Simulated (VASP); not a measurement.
# Zr3Nb6Ni11 in VASP: further runs

The runs below take Zr3Nb6Ni11 through single point, with PBE.

All numbers are computed with VASP 6.6.1; they aren't measurements. Logs are shortened: lines on timing, memory, paths and dates and some standing lists are left out, and cuts for length are marked.

**1. The cell of the first run**

The cell holds a disordered packing, 20 atoms: a = 6.825 Å, b = 6.686 Å, c = 6.709 Å, α = 90.50°, β = 95.02°, γ = 92.34°.

**2. Single point, PBE**

The input, INCAR:

```
PREC = Accurate ; ENCUT = 400
EDIFF = 1E-6 ; ISMEAR = -1
SIGMA = 0.262 ; LREAL = Auto
LASPH = True ; NELM = 120
ALGO = Normal ; ISIF = 2
LWAVE = False ; LCHARG = True
GGA = PE ; LELF = True
LVHAR = True ; ISYM = -1
NBANDS = 128 ; GGA_COMPAT = False
```

The input, KPOINTS:

```
explicit points
1
Reciprocal
  0.25000000   0.25000000   0.25000000 1
```

The input, POSCAR:

```
Zr3Nb6Ni11
1.0
    6.8173460000     -0.1384310000     -0.2966090000
   -0.1384310000      6.6843640000     -0.0322140000
   -0.2966090000     -0.0322140000      6.7019700000
Ni Nb Zr
11 6 3
Direct
    0.7260818522      0.9666159807      0.2572430165
    0.4183523513      0.4140006501      0.5262962516
    0.5308326675      0.2859211498      0.8470026590
    0.8176257527      0.2503029118      0.4861247387
    0.6261553458      0.6478738265     -0.0039991348
    0.7630774989      0.9684759345      0.8143692284
    0.7389064741      0.6199145622      0.3476755697
    0.5433440715      0.7318593201      0.6451675937
    0.4954500366      0.0459107676      0.5303171917
    0.0721238161      0.4448801256      0.3929510191
    0.3543199741      0.6446647816      0.3135652240
    0.8696285991      0.5538154971      0.7557215687
    0.8408862887      0.3427482186      0.0768648222
    0.3781031866      0.9306124308      0.0382140709
    0.9788849889      0.7468863308      0.0939366028
    0.2898600994      0.5283528400      0.9444055215
    0.4780082008      0.3308470980      0.2466405315
    0.1426676090      0.7400323895      0.5811523925
    0.0872665359      0.0969765206      0.2293713701
    0.1165523442      0.1118886339      0.7557552264
```

Potentials or basis: VASP PAW PBE potentials, release 64 (Ni, Nb_sv, Zr_sv).

On the command line:

```console
$ cat potpaw_PBE.64/Ni/POTCAR potpaw_PBE.64/Nb_sv/POTCAR potpaw_PBE.64/Zr_sv/POTCAR > POTCAR
$ mpirun -np 1 vasp_std > vasp.out
```

OUTCAR:

```text
PREC = Accurate
   ENCUT = 400
   EDIFF = 1E-6
   ISMEAR = -1
   LREAL = Auto
   LASPH = True
   NELM = 120
   ISIF = 2
   GGA = PE
   ISYM = -1

 ion  position               nearest neighbor table
   1  0.726  0.967  0.257-   7 2.40   4 2.46   9 2.58  19 2.60  15 2.62  14 2.68   5 2.77  13 2.91
                             6 3.00  17 3.02
   2  0.418  0.414  0.526-  17 2.03  11 2.14   8 2.36   3 2.40  10 2.47   9 2.54   7 2.89  18 2.98
                             4 3.01  20 3.31
   3  0.531  0.286  0.847-   2 2.40  16 2.48  13 2.52   9 2.64   5 2.64   6 2.72  17 2.75  14 2.91
                            12 2.98  20 3.02
   4  0.818  0.250  0.486-  10 2.26   1 2.46   9 2.58  12 2.70   7 2.71  17 2.78  20 2.80  13 2.84
                            19 2.84   6 2.95   2 3.01
   5  0.626  0.648  0.996-  16 2.39   7 2.43   8 2.45  15 2.50  12 2.51  13 2.59  14 2.62   3 2.64
                             6 2.65   1 2.77  17 2.92  11 2.94
   6  0.763  0.968  0.814-   8 2.35   9 2.59  20 2.62   5 2.65   3 2.72  15 2.76  12 2.93   4 2.95
                             1 3.00  13 3.05  19 3.48
   7  0.739  0.620  0.348-   1 2.40   5 2.43  15 2.59  10 2.60   8 2.62  17 2.62  11 2.63   4 2.71
                            13 2.74  12 2.85   2 2.89  18 3.12
   8  0.543  0.732  0.645-   9 2.27   6 2.35   2 2.36   5 2.45  11 2.52   7 2.62  12 2.62  18 2.73
                            16 3.06
   9  0.495  0.046  0.530-   8 2.27   2 2.54   4 2.58   1 2.58   6 2.59   3 2.64  17 2.70  18 3.14
[... 7 lines left out ...]
  13  0.841  0.343  0.077-   3 2.52  19 2.56   5 2.59  10 2.60  12 2.60   7 2.74  17 2.81  15 2.82
                             4 2.84   1 2.91   6 3.05  20 3.38
  14  0.378  0.931  0.038-   5 2.62  11 2.68   1 2.68  19 2.72  16 2.79  20 2.81   3 2.91  15 3.00
                            17 3.03
  15  0.979  0.747  0.094-   5 2.50  19 2.56   7 2.59   1 2.62  12 2.64   6 2.76  13 2.82  16 2.87
                            10 2.91  11 2.95  14 3.00  18 3.36
  16  0.290  0.528  0.944-   5 2.39   3 2.48  11 2.58  17 2.69  14 2.79  15 2.87  18 2.95  12 3.04
                             8 3.06  20 3.19
  17  0.478  0.331  0.247-   2 2.03  11 2.35   7 2.62  16 2.69   9 2.70   3 2.75   4 2.78  13 2.81
                             5 2.92   1 3.02  19 3.03  14 3.03
  18  0.143  0.740  0.581-  10 2.34  11 2.49  12 2.57   8 2.73  20 2.76  16 2.95   2 2.98   7 3.12
                             9 3.14  15 3.36  19 3.38
  19  0.087  0.097  0.229-  13 2.56  15 2.56  10 2.57   1 2.60  14 2.72   4 2.84  17 3.03  20 3.20
                             9 3.33  18 3.38   6 3.48  20 3.52
  20  0.117  0.112  0.756-   6 2.62  18 2.76   4 2.80  14 2.81   3 3.02   9 3.15  16 3.19  19 3.20
                             2 3.31  10 3.32  13 3.38  12 3.46  19 3.52

IMPORTANT INFORMATION: All symmetrisations will be switched off!
NOSYMM: (Re-)initialisation of all symmetry stuff for point group C_1.

----------------------------------------------------------------------------------------

                                     Primitive cell

  volume of cell :     304.6800

[... 98 lines left out ...]
   EFERMI_NEDOS =   21; number of points for ismear=-14 and -15
   IALGO  =     38    algorithm
   IMIX   =      4    mixing-type and parameters
     AMIX     =   0.40;   BMIX     =  1.00
     AMIX_MAG =   1.60;   BMIX_MAG =  1.00
  volume/ion in A,a.u.               =      15.23       102.80
  Fermi-wavevector in a.u.,A,eV,Ry     =   1.477552  2.792169 29.703704  2.183161
  Thomas-Fermi vector in A             =   2.591942
   LORBIT       =      0    0 simple, 1 ext, 2 COOP (PROOUT), +10 PAW based schemes
   GGA     = PE    functional components
   LHFCALC =     F    Hartree Fock is set to
   AEXX    =    0.0000 exact exchange contribution
   IVDW    =     0    specifies the selected vdW correction
   LEPSILON=     F    determine dielectric tensor
   LRPA    =     F    only Hartree local field effects (RPA)
 non-spin polarized calculation
  energy-cutoff  :      400.00
  volume of cell :      304.68
 maximum number of plane-waves:      5534
 NGX is ok and might be reduce to    48

 number of electron     223.9999971 magnetization

 Free energy of the ion-electron system (eV)
  ---------------------------------------------------
  ext. energy  EPLUGINS =         0.00000000
  ---------------------------------------------------
  free energy    TOTEN  =      -143.87313705 eV

  energy without entropy =     -138.68055477  energy(sigma->0) =     -141.27684591

 E-fermi :   9.7242     XC(G=0): -12.2691

 val. band max:        9.6858524943   @ k =   0.2500   0.2500   0.2500
 cond. band min:       9.8100619162   @ k =   0.2500   0.2500   0.2500
 fundamental gap:      0.1242094219
 Fermi energy:         9.7241820126

 k-point     1 :       0.2500    0.2500    0.2500
  band No.  band energies     occupation
      1     -45.1494      2.00000
      2     -45.0205      2.00000
      3     -44.9822      2.00000
      4     -44.9226      2.00000
      5     -44.8576      2.00000
      6     -44.7781      2.00000
[... 116 lines left out ...]
    123      10.8341      0.02851
    124      10.9956      0.01549
 [bands above 124 left out]

------------------------ aborting loop because EDIFF is reached ----------------------------------------

  FORCE on cell =-STRESS in cart. coord.  units (eV):
  Direction    XX          YY          ZZ          XY          YZ          ZX
  --------------------------------------------------------------------------------------
  -------------------------------------------------------------------------------------
  Total       10.0464972     20.5554334     11.5663296     -0.8753640      4.2759843      1.2813319
  in kB       52.8300808    108.0919235     60.8222063     -4.6031517     22.4855081      6.7379572
  external PRESSURE =      73.9147368 kB  Pullay stress =       0.0000000 kB

 VOLUME and BASIS-vectors are now :
 -----------------------------------------------------------------------------
  energy-cutoff  :      400.00
  volume of cell :      304.68
      direct lattice vectors                 reciprocal lattice vectors
     6.817346000 -0.138431000 -0.296609000     0.147030873  0.003076393  0.006521931
    -0.138431000  6.684364000 -0.032214000     0.003076393  0.149670699  0.000855566
    -0.296609000 -0.032214000  6.701970000     0.006521931  0.000855566  0.149502613

 POSITION                                       TOTAL-FORCE (eV/Angst)
 -----------------------------------------------------------------------------------
      4.73984      6.35241      1.47753        -0.761495      0.080592     -0.116235
      2.63864      2.69246      3.38980        -0.966768     -0.776275      6.306158
      3.32806      1.81043      5.50993         0.173750     -0.963211     -0.402712
      5.39520      1.54427      3.00742        -1.376767     -0.633874      0.579138
      3.88361      4.21186      6.46857        -0.333944      0.422560      0.609981
      4.82655      6.34178      5.20034         0.168859      0.625994      0.643919
[... 12 lines left out ...]
      0.51347      0.62876      1.50823         1.166659     -0.383307      2.082639
      0.55493      0.70742      5.02687         0.015346      2.144200     -0.010728
 -----------------------------------------------------------------------------------
    total drift:                               -0.007510      0.004929      0.003280

  FREE ENERGIE OF THE ION-ELECTRON SYSTEM (eV)
  ---------------------------------------------------
  free  energy   TOTEN  =      -143.8731370504 eV

  energy  without entropy=     -138.6805547656  energy(sigma->0) =     -141.27684591
```

OSZICAR:

```text
N       E                     dE             d eps       ncg     rms          rms(c)
DAV:   1     0.288142132085E+04    0.28814E+04   -0.86765E+04   256   0.179E+03
DAV:   2     0.296166026981E+03   -0.25853E+04   -0.25195E+04   272   0.580E+02
DAV:   3    -0.853056535693E+02   -0.38147E+03   -0.35900E+03   304   0.240E+02
[... 23 lines left out ...]
DAV:  27    -0.143873155514E+03    0.21396E-04   -0.65987E-05   408   0.744E-02    0.736E-02
DAV:  28    -0.143873150084E+03    0.54303E-05   -0.40039E-05   376   0.629E-02    0.611E-02
DAV:  29    -0.143873139862E+03    0.10222E-04   -0.24912E-05   408   0.443E-02    0.357E-02
DAV:  30    -0.143873137966E+03    0.18959E-05   -0.10895E-05   328   0.161E-02    0.206E-02
DAV:  31    -0.143873137050E+03    0.91571E-06   -0.17018E-06   152   0.965E-03
   1 F= -.14387314E+03 E0= -.14127685E+03  d E =-.519258E+01
```

stdout:

```text
POSCAR found type information on POSCAR NiNbZr
 POSCAR found :  3 types and      20 ions
 scaLAPACK will be used
 LDA part: xc-table for (Slater+PW92), standard interpolation
 POSCAR, INCAR and KPOINTS ok, starting setup
 FFT: planning ... GRIDC
 FFT: planning ... GRID_SOFT
 FFT: planning ... GRID
 WAVECAR not read
 entering main loop
```

Run time: 6.8 min. Hardware: 1 thread of Intel Xeon 8259CL, shared host; peak memory 0.33 GiB.

What came out:

```yaml
Free_energy: -143.8731 eV
Pressure: 7.4 GPa
Largest_force: 6.427 eV/Å
```

Forces in eV/Å, atoms in the order of the input:
```
Ni  -0.761  0.081 -0.116
Ni  -0.967 -0.776  6.306
Ni   0.174 -0.963 -0.403
Ni  -1.377 -0.634  0.579
Ni  -0.334  0.423  0.610
Ni   0.169  0.626  0.644
Ni   0.068 -0.286  1.128
Ni  -0.229 -0.559  0.284
Ni  -0.694  0.497 -0.072
Ni   0.398 -0.023 -0.723
Ni   0.264  3.913 -2.006
Nb  -1.073 -1.673 -1.440
Nb  -0.684 -0.103 -0.312
Nb   2.268  0.243 -0.559
Nb   1.229 -0.053 -0.262
Nb  -2.507 -0.814 -1.589
Nb   2.048 -3.529 -3.804
Zr   0.827  1.871 -0.339
Zr   1.167 -0.383  2.083
Zr   0.015  2.144 -0.011
```

Caveat: the atoms stand as in a frame of molecular dynamics; so wide a smearing shifts energies and pressures. Spin polarisation is off, so any magnetic state and its effect on volume and gap are missing.

**3. Single point, PBE**

The input, INCAR:

```
SYSTEM = Zr3Nb6Ni11
  PREC = Accurate
  ENCUT = 400
  EDIFF = 1E-6
  ISMEAR = -1
  SIGMA = 0.262
  LREAL = Auto
  LASPH = .TRUE.
  NELM = 120
  ALGO = Normal
  ISIF = 2
  LWAVE = .FALSE.
  LCHARG = .FALSE.
  GGA = PE
  ISYM = -1
  NBANDS = 128
  GGA_COMPAT = .FALSE.
```

KPOINTS is that of step 2.

The input, POSCAR:

```
Zr3Nb6Ni11
1.0
    6.8173460000     -0.1384310000     -0.2966090000
   -0.1384310000      6.6843640000     -0.0322140000
   -0.2966090000     -0.0322140000      6.7019700000
Ni Nb Zr
11 6 3
Direct
    0.7276248061      0.9341721004      0.1966079356
    0.4704928322      0.3707108476      0.5903784242
    0.5415658100      0.2044625746      0.8884576999
    0.8220690116      0.1874030288      0.5655374567
    0.6237908800      0.6588297083     -0.0075560575
    0.7980144242      0.9610760264      0.8809231261
    0.7508197482      0.5771590633      0.3662238859
    0.4992303715      0.7300049566      0.6879894421
    0.5269148055      0.0399662368      0.5574138866
    0.1138158527      0.4213755868      0.4160042494
    0.3993288036      0.7408700998      0.3064176513
    0.8333493615      0.5224575371      0.7182270837
    0.8735274682      0.3458919194      0.1168502203
    0.4494498874      0.9327689989      0.0442577484
    0.9827748313      0.7312475740      0.1154608674
    0.2536762640      0.5202519465      0.9867362968
    0.4650249948      0.2458327980      0.2136968468
    0.1972357863      0.7457125276      0.6217305199
    0.1185862401      0.1082209886      0.2280520469
    0.1515897791      0.1645859478      0.7514949880
```

Potentials or basis: VASP PAW PBE potentials, release 64 (Ni, Nb_sv, Zr_sv).

On the command line:

```console
$ cat potpaw_PBE.64/Ni/POTCAR potpaw_PBE.64/Nb_sv/POTCAR potpaw_PBE.64/Zr_sv/POTCAR > POTCAR
$ mpirun -np 1 vasp_std > vasp.out
```

Run time: 6.3 min. Hardware: 1 thread of Intel Xeon 8259CL, shared host; peak memory 0.34 GiB.

The run converged. Its results:

- Free energy: -140.9647 eV
- Pressure: 12.9 GPa
- Largest force: 7.236 eV/Å

Forces on the atoms (eV/Å):
```
Ni   2.942  1.311  5.425
Ni  -0.572  1.699 -0.565
Ni   1.559  2.920 -3.086
Ni   0.577  0.296 -1.104
Ni   0.880 -3.837  0.996
Ni   0.869  0.697 -2.519
Ni  -0.854  0.492  0.275
Ni   3.756 -0.703 -0.375
Ni  -1.419 -1.045 -0.850
Ni   0.011  1.229  0.653
Ni  -0.218 -1.714  1.540
Nb   0.182 -0.450  0.384
Nb  -2.376  0.725 -1.923
Nb  -5.867 -1.918 -3.776
Nb   2.587 -0.583  0.182
Nb   0.437 -1.586 -0.332
Nb   2.124  4.146  4.105
Zr  -4.688  0.213 -0.914
Zr  -0.302 -2.893  1.538
Zr   0.372  1.002  0.346
```

Stress tensor (GPa, compression positive):
```
15.27 -2.33  3.59
-2.33 15.21  1.09
 3.59  1.09  8.10
```

Levels at points of the mesh, in eV from the Fermi level:
```tsv
k point	band 110	band 111	band 112	band 113	band 114	band 115
(0.25, 0.25, 0.25)	-0.28	-0.11	-0.02	0.02	0.13	0.21
```

Caveat: the atoms stand as in a frame of molecular dynamics; so wide a smearing shifts energies and pressures.

**4. Single point, PBE**

The input, INCAR:

```
SYSTEM = Zr3Nb6Ni11
  ALGO = Normal
  EDIFF = 1E-6
  ENCUT = 400
  GGA = PE
  GGA_COMPAT = .False.
  ISIF = 2
  ISMEAR = -1
  ISYM = -1
  LASPH = .True.
  LCHARG = .False.
  LREAL = Auto
  LWAVE = .False.
  NBANDS = 128
  NELM = 120
  PREC = Accurate
  SIGMA = 0.262
```

KPOINTS is that of step 3.

The input, POSCAR:

```
Zr3Nb6Ni11
1.0
    6.8173460000     -0.1384310000     -0.2966090000
   -0.1384310000      6.6843640000     -0.0322140000
   -0.2966090000     -0.0322140000      6.7019700000
Ni Nb Zr
11 6 3
Direct
    0.7665459066      0.9734205342      0.2658924441
    0.4614957518      0.4394739177      0.6373724452
    0.5932652403      0.2183925241      0.8239841579
    0.8453808643      0.1997642859      0.5157472772
    0.6036419577      0.5795979574      0.0945849961
    0.8756890690      0.9772284588      0.8495752289
    0.7219787202      0.5389557966      0.4065775150
    0.6138175529      0.7495490794      0.7583816079
    0.4853322647      0.0100549980      0.5265485864
    0.1084971680      0.4265170166      0.4390209231
    0.3945366034      0.7098307034      0.3767214108
    0.7995401679      0.4881982599      0.7497587468
    0.8294147424      0.3614218753      0.1416048895
    0.4305856770      0.9190903879      0.0292200897
    1.0181660329      0.7021361628      0.1623811839
    0.2726707077      0.4818211872      1.0069572042
    0.4697366751      0.2957999078      0.3151777796
    0.1438470287      0.7225085124      0.6535047475
    0.1235667969      0.0845494634      0.2253651837
    0.2191194594      0.1916326022      0.7501130349
```

On the command line:

```console
$ cat potpaw_PBE.64/Ni/POTCAR potpaw_PBE.64/Nb_sv/POTCAR potpaw_PBE.64/Zr_sv/POTCAR > POTCAR
$ mpirun -np 1 vasp_std > vasp.out
```

Run time: 6.2 min. Hardware: 1 thread of Intel Xeon 8259CL, shared host; peak memory 0.34 GiB.

Results (log left out):

* Free energy: -143.8928 eV
* Pressure: 9.3 GPa
* Largest force: 5.133 eV/Å

Forces on the atoms (eV/Å):
```
Ni  -1.218 -1.210 -0.714
Ni  -2.334  2.739 -1.291
Ni   0.978 -2.930  1.842
Ni  -0.033 -0.495  0.879
Ni  -0.970  3.403 -2.176
Ni   0.124  0.289  0.688
Ni   1.317  2.690  2.095
Ni  -1.822  2.088 -0.310
Ni   0.136 -0.128  0.596
Ni   0.296  0.080 -0.680
Ni  -0.403 -0.766 -1.015
Nb   3.784 -1.206  1.593
Nb   2.908 -4.093 -1.065
Nb   0.754 -0.183  0.358
Nb  -0.227  1.048 -0.920
Nb  -1.361  0.281  0.295
Nb  -0.684 -1.319 -0.548
Zr   0.558  1.720  0.735
Zr   0.333 -0.475  0.870
Zr  -2.137 -1.532 -1.233
```

Stress tensor (GPa, compression positive):
```
 7.69  0.83  3.94
 0.83 14.14  0.92
 3.94  0.92  6.12
```

Levels at points of the mesh, in eV from the Fermi level:
```tsv
k point	band 109	band 110	band 111	band 112	band 113	band 114	band 115	band 116
(0.25, 0.25, 0.25)	-0.26	-0.23	-0.17	-0.12	0.01	0.11	0.17	0.25
```

Caveat: the atoms stand as in a frame of molecular dynamics; so wide a smearing shifts energies and pressures.

**5. Overview**

```csv
cell,pressure (GPa),largest force (eV/Å)
"as given, atomic positions A",7.4,6.43
"as given, atomic positions B",12.9,7.24
"as given, atomic positions C",9.3,5.13
```

Alike in all rows: task single point; level PBE; potentials or basis VASP PAW PBE potentials, release 64 (Ni, Nb_sv, Zr_sv); no spin polarisation; k mesh 1 × 1 × 1, shifted; cutoff (eV) 400; smearing fermi-dirac 0.262 eV.

Caveats: the atoms stand as in a frame of molecular dynamics; so wide a smearing shifts energies and pressures.

Total energies depend on the potentials used, so only differences within one code and one set of settings carry meaning.
